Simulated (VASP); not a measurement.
# Ba8Cu5Se2O12 (a cell with a defect) in VASP: notebook, part 3 of 3

VASP 6.6.1. Earlier steps stand in the parts before.

**6. Single point, PBE**

Contents of INCAR:

```
SYSTEM = Ba8Cu5Se2O12
PREC = Accurate
ENCUT = 520
EDIFF = 1E-6
ISMEAR = -1
SIGMA = 0.05
LREAL = .False.
LASPH = .True.
NELM = 120
ALGO = Normal
ISIF = 2
LWAVE = .False.
LCHARG = .False.
GGA = PE
NBANDS = 128
NELECT = 220.0
GGA_COMPAT = .False.
```

Contents of KPOINTS:

```
Automatic mesh
0
Gamma
  1 1 1
  0 0 0
```

Contents of POSCAR:

```
Ba8Cu5Se2O12
1.0
    8.0174350000      0.0000000000      0.0000000000
    0.0000000000      8.0174350000      0.0000000000
    0.0000000000      0.0000000000      8.0174350000
Ba Cu Se O
8 5 2 12
Direct
    0.2270801073      0.7554785290      0.2632013855
    0.7550918717      0.2353745306      0.2610810066
    0.2700614349      0.2361603181      0.7348484896
    0.2325307283      0.2651596178      0.2608564959
    0.7364949014      0.2526618551      0.7202927121
    0.2238247020      0.7554785290      0.7386277531
    0.7639725174      0.7631617843      0.2728428731
    0.7441656839      0.7628374910      0.7311315901
    0.0080823855      0.4866643758      0.0105644760
    0.4754263677     -0.0156284398     -0.0041160296
    0.4928384203     -0.0090303195      0.4973535800
    0.0216029191      0.5049245800      0.5333750757
    0.5099885437      0.4991621385      0.0144559950
    0.0289868268     -0.0161398253      0.0019707051
    0.5437025682      0.4924642358      0.4684166445
    0.4857788058     -0.0429813276      0.2474981088
    0.0031680955      0.5300323607      0.2325307283
    0.2663694810      0.4522892920      0.0508516751
    0.2767094464      0.0136702075      0.4903563297
    0.5372541218      0.2330545867      0.0099034167
    0.0269412848      0.2838314249      0.5241327183
    0.0252699274      0.4953454565      0.7739382982
    0.4946095603      0.0458999668      0.7395257960
    0.7231489872     -0.0103773838      0.5164744086
    0.7413593001      0.5677626323      0.0075710000
   -0.0340507906      0.7359460975      0.5545913375
    0.4646124353      0.7211782821     -0.0594454461
```

Potentials or basis: VASP PAW PBE potentials, release 64 (Ba_sv, Cu, Se, O).

Run with:

```bash
$ cat potpaw_PBE.64/Ba_sv/POTCAR potpaw_PBE.64/Cu/POTCAR potpaw_PBE.64/Se/POTCAR potpaw_PBE.64/O/POTCAR > POTCAR
$ mpirun -np 1 vasp_gam > vasp.out
```

OUTCAR:

```text
SYSTEM = Ba8Cu5Se2O12
   PREC = Accurate
   ENCUT = 520
   EDIFF = 1E-6
   ISMEAR = -1
   LREAL = .False.
   LASPH = .True.
   NELM = 120
   ISIF = 2
   GGA = PE
   NELECT = 220.0

 ion  position               nearest neighbor table
   1  0.227  0.755  0.263-  17 2.56  16 2.63  19 2.79  18 2.98  26 3.14  14 3.20  27 3.22  12 3.38
                            11 3.41   9 3.44  10 3.45  13 3.65  15 3.69   7 3.71   6 3.81   4 3.93
   2  0.755  0.235  0.261-  20 2.67  24 2.85  21 3.06  17 3.10  16 3.11  15 3.14  25 3.35  11 3.44
                             9 3.49  13 3.50  14 3.63   5 3.69  10 3.69  12 3.74   7 3.79   4 3.84
   3  0.270  0.236  0.735-  23 2.36  21 2.61  19 2.65  22 2.88  18 3.07  20 3.07  11 3.27  10 3.34
                            12 3.35  14 3.52  13 3.63   9 3.65  15 3.69   5 3.74   4 3.82   6 3.87
   4  0.233  0.265  0.261-  18 2.27  21 2.68  19 2.75  17 2.82  20 3.18  16 3.20   9 3.23  12 3.37
                            14 3.47  15 3.51  13 3.52  11 3.58  10 3.66   3 3.82   2 3.84   1 3.93
   5  0.736  0.253  0.720-  23 2.56  24 2.67  21 2.82  20 2.82  22 3.05  15 3.19  11 3.38  12 3.40
                            13 3.57   2 3.69   9 3.70  10 3.73   3 3.74   8 3.93   8 4.09   3 4.28
   6  0.224  0.755  0.739-  27 2.53  26 2.54  22 2.64  19 2.90  12 3.06  23 3.18  14 3.20  10 3.42
                            11 3.46   9 3.52   1 3.81   8 3.85   3 3.87   8 4.17   3 4.18   1 4.21
   7  0.764  0.763  0.273-  25 2.65  24 2.69  17 2.70  16 2.73  26 2.79  15 3.21  11 3.36  14 3.52
                            12 3.59  13 3.59   9 3.63  10 3.66   8 3.68   1 3.71   2 3.79   2 4.23
   8  0.744  0.763  0.731-  26 2.28  24 2.51  25 2.71  27 2.82  23 3.03  22 3.13  11 3.30  15 3.42
                            12 3.43  10 3.51  14 3.62  13 3.63   7 3.68   6 3.85   5 3.93   5 4.09
   9  0.008  0.487  0.011-  17 1.81  22 1.90  18 2.11  25 2.24   4 3.23   1 3.44   2 3.49   6 3.52
                             7 3.63   3 3.65   5 3.70
  10  0.475  0.984  0.996-  16 2.03  20 2.06  23 2.12  27 2.16   3 3.34   6 3.42   1 3.45   8 3.51
                             4 3.66   7 3.66   2 3.69   5 3.73
  11  0.493  0.991  0.497-  19 1.74  24 1.85  23 1.99  16 2.02   3 3.27   8 3.30   7 3.36   5 3.38
                             1 3.41   2 3.44   6 3.46   4 3.58
  12  0.022  0.505  0.533-  21 1.77  26 1.91  22 1.93   6 3.06   3 3.35   4 3.37   1 3.38   5 3.40
                             8 3.43   7 3.59   2 3.74
  13  0.510  0.499  0.014-  27 1.91  25 1.94  18 2.01  20 2.14   2 3.50   4 3.52   5 3.57   7 3.59
                             8 3.63   3 3.63   1 3.65
  14  0.029  0.984  0.002-   6 3.20   1 3.20   4 3.47   7 3.52   3 3.52   8 3.62   2 3.63
  15  0.544  0.492  0.468-   2 3.14   5 3.19   7 3.21   8 3.42   4 3.51   1 3.69   3 3.69
  16  0.486  0.957  0.247-  11 2.02  10 2.03   1 2.63   7 2.73   2 3.11   4 3.20
  17  0.003  0.530  0.233-   9 1.81   1 2.56   7 2.70   4 2.82   2 3.10
  18  0.266  0.452  0.051-  13 2.01   9 2.11   4 2.27   1 2.98   3 3.07
  19  0.277  0.014  0.490-  11 1.74   3 2.65   4 2.75   1 2.79   6 2.90
  20  0.537  0.233  0.010-  10 2.06  13 2.14   2 2.67   5 2.82   3 3.07   4 3.18
  21  0.027  0.284  0.524-  12 1.77   3 2.61   4 2.68   5 2.82   2 3.06
  22  0.025  0.495  0.774-   9 1.90  12 1.93   6 2.64   3 2.88   5 3.05   8 3.13
  23  0.495  0.046  0.740-  11 1.99  10 2.12   3 2.36   5 2.56   8 3.03   6 3.18
  24  0.723  0.990  0.516-  11 1.85   8 2.51   5 2.67   7 2.69   2 2.85
  25  0.741  0.568  0.008-  13 1.94   9 2.24   7 2.65   8 2.71   2 3.35
  26  0.966  0.736  0.555-  12 1.91   8 2.28   6 2.54   7 2.79   1 3.14
  27  0.465  0.721  0.941-  13 1.91  10 2.16   6 2.53   8 2.82   1 3.22

  LATTYP: Found a simple cubic cell.
 ALAT       =     8.0174350000

  Lattice vectors:

 A1 = (   8.0174350000,   0.0000000000,   0.0000000000)
 A2 = (   0.0000000000,   8.0174350000,   0.0000000000)
 A3 = (   0.0000000000,   0.0000000000,   8.0174350000)

Analysis of symmetry for initial positions (statically):
=====================================================================
 Subroutine PRICEL returns:
 Original cell was already a primitive cell.

 Routine SETGRP: Setting up the symmetry group for a
 simple cubic supercell.

 Subroutine GETGRP returns: Found  1 space group operations
 (whereof  1 operations were pure point group operations)
[... 130 lines left out ...]
   NGX,Y,Z   is equivalent  to a cutoff of  12.44, 12.44, 12.44 a.u.
   NGXF,Y,Z  is equivalent  to a cutoff of  24.88, 24.88, 24.88 a.u.
 SYSTEM =  Ba8Cu5Se2O12
   PREC   = accura    normal or accurate (medium, high low for compatibility)
   ISTART =      0    job   : 0-new  1-cont  2-samecut
   ICHARG =      2    charge: 1-file 2-atom 10-const
   ISPIN  =      1    spin polarized calculation?
   LNONCOLLINEAR =      F non collinear calculations
   LSORBIT =      F    spin-orbit coupling
   LASPH  =      T    aspherical Exc in radial PAW
   ENCUT  =  520.0 eV  38.22 Ry    6.18 a.u.  14.91 14.91 14.91*2*pi/ulx,y,z
   NELM   =    120;   NELMIN=  2; NELMDL= -5     # of ELM steps
   EDIFF  = 0.1E-05   stopping-criterion for ELM
   LREAL  =      F    real-space projection
[... 7 lines left out ...]
   TEBEG  =    0.0;   TEEND  =   0.0 temperature during run
   PSTRESS=    0.0 pullay stress
   NELECT =     220.0000    total number of electrons
   NUPDOWN=      -1.0000    fix difference up-down
   EMIN   =  10.00;   EMAX   =-10.00  energy-range for DOS
   EFERMI =   0.00;   METHOD = LEGACY
   ISMEAR =    -1;   SIGMA  =   0.05  broadening in eV -4-tet -1-fermi 0-gaus
   EFERMI_NEDOS =   21; number of points for ismear=-14 and -15
   IALGO  =     38    algorithm
   IMIX   =      4    mixing-type and parameters
     AMIX     =   0.40;   BMIX     =  1.00
     AMIX_MAG =   1.60;   BMIX_MAG =  1.00
  volume/ion in A,a.u.               =      19.09       128.81
  Fermi-wavevector in a.u.,A,eV,Ry     =   1.232670  2.329409 20.673728  1.519476
  Thomas-Fermi vector in A             =   2.367431
   LORBIT       =      0    0 simple, 1 ext, 2 COOP (PROOUT), +10 PAW based schemes
   GGA     = PE    functional components
   LHFCALC =     F    Hartree Fock is set to
   AEXX    =    0.0000 exact exchange contribution
   IVDW    =     0    specifies the selected vdW correction
   LEPSILON=     F    determine dielectric tensor
   LRPA    =     F    only Hartree local field effects (RPA)
 non-spin polarized calculation
  energy-cutoff  :      520.00
  volume of cell :      515.35
 maximum number of plane-waves:      6975
 NGX is ok and might be reduce to    60
   NGX = 29   NGY = 29   NGZ = 29

 number of electron     220.0000008 magnetization

 Free energy of the ion-electron system (eV)
  ---------------------------------------------------
  ext. energy  EPLUGINS =         0.00000000
  ---------------------------------------------------
  free energy    TOTEN  =      -139.85867410 eV

  energy without entropy =     -139.83229550  energy(sigma->0) =     -139.84548480

 E-fermi :   2.4870     XC(G=0):  -9.7524

 val. band max:        2.2764040191   @ k =   0.0000   0.0000   0.0000
 cond. band min:       2.6700178806   @ k =   0.0000   0.0000   0.0000
 fundamental gap:      0.3936138615
 Fermi energy:         2.4870440742

 k-point     1 :       0.0000    0.0000    0.0000
  band No.  band energies     occupation
      1     -24.4023      2.00000
      2     -23.9354      2.00000
      3     -23.8826      2.00000
      4     -23.7694      2.00000
      5     -23.5946      2.00000
      6     -23.5408      2.00000
[... 114 lines left out ...]
    121       6.3119      0.00000
    122       6.4826      0.00000
 [bands above 122 left out]

------------------------ aborting loop because EDIFF is reached ----------------------------------------

  FORCE on cell =-STRESS in cart. coord.  units (eV):
  Direction    XX          YY          ZZ          XY          YZ          ZX
  --------------------------------------------------------------------------------------
  -------------------------------------------------------------------------------------
  Total       19.1283066     13.2232015     14.3718361     -4.7626199     -2.2326005     -2.0630685
  in kB       59.4676482     41.1093732     44.6803426    -14.8064234     -6.9408916     -6.4138366
  external PRESSURE =      48.4191213 kB  Pullay stress =       0.0000000 kB

 VOLUME and BASIS-vectors are now :
 -----------------------------------------------------------------------------
  energy-cutoff  :      520.00
  volume of cell :      515.35
      direct lattice vectors                 reciprocal lattice vectors
     8.017435000  0.000000000  0.000000000     0.124728171  0.000000000  0.000000000
     0.000000000  8.017435000  0.000000000     0.000000000  0.124728171  0.000000000
     0.000000000  0.000000000  8.017435000     0.000000000  0.000000000  0.124728171

 POSITION                                       TOTAL-FORCE (eV/Angst)
 -----------------------------------------------------------------------------------
      1.82060      6.05700      2.11020         0.597315      0.318542      0.136336
      6.05390      1.88710      2.09320         0.071085     -0.176774     -0.495461
      2.16520      1.89340      5.89160        -1.674847      1.377911      0.529533
      1.86430      2.12590      2.09140         0.036590     -1.844757      1.426555
      5.90480      2.02570      5.77490         1.087745     -0.086614      0.788030
      1.79450      6.05700      5.92190         0.624711      0.517702      0.012012
[... 19 lines left out ...]
      7.74443      5.90040      4.44640         1.952967     -1.056294     -2.501526
      3.72500      5.78200      7.54083        -0.444398      0.950455      0.919343
 -----------------------------------------------------------------------------------
    total drift:                               -0.000161      0.000008     -0.001727

  FREE ENERGIE OF THE ION-ELECTRON SYSTEM (eV)
  ---------------------------------------------------
  free  energy   TOTEN  =      -139.8586741014 eV

  energy  without entropy=     -139.8322955006  energy(sigma->0) =     -139.84548480
```

It took 3.1 min on 1 thread of Intel Xeon 8481C, shared host; peak memory 0.51 GiB.

What came out:

| Quantity | Value |
| --- | --- |
| Free energy | -139.8587 eV |
| Largest force | 3.345 eV/Å |

Forces on the atoms (eV/Å):
```
Ba   0.597  0.319  0.136
Ba   0.071 -0.177 -0.495
Ba  -1.675  1.378  0.530
Ba   0.037 -1.845  1.427
Ba   1.088 -0.087  0.788
Ba   0.625  0.518  0.012
Ba   0.175 -0.109 -0.362
Ba  -1.300 -0.197  2.041
Cu  -0.209  1.126 -0.931
Cu   0.882  0.426 -0.309
Cu   1.401  0.410 -0.306
Cu  -1.255  1.144  0.055
Cu  -0.362 -0.220 -0.504
Se  -0.292  0.495 -0.033
Se  -0.904  0.147  0.363
O    0.682 -0.105 -0.316
O   -0.617 -0.862  1.652
O    0.412  1.432 -2.042
O   -1.753 -0.662  0.203
O    0.370  0.541  0.663
O   -0.283 -0.810 -0.850
O    0.171 -0.428  0.490
O    0.495 -2.011  0.609
O   -0.101  1.035 -1.033
O    0.236 -1.352 -0.205
O    1.953 -1.056 -2.502
O   -0.444  0.950  0.919
```

Caveat: the k points lie up to 0.78 Å⁻¹ apart; the cell carries a net charge on a neutralising background, which shifts energy and pressure; the cell is charged against a uniform background, so pressure and absolute levels hang on convention; the atoms stand as in a frame of molecular dynamics; spin-orbit coupling is left out, which moves the levels of the heavy elements.
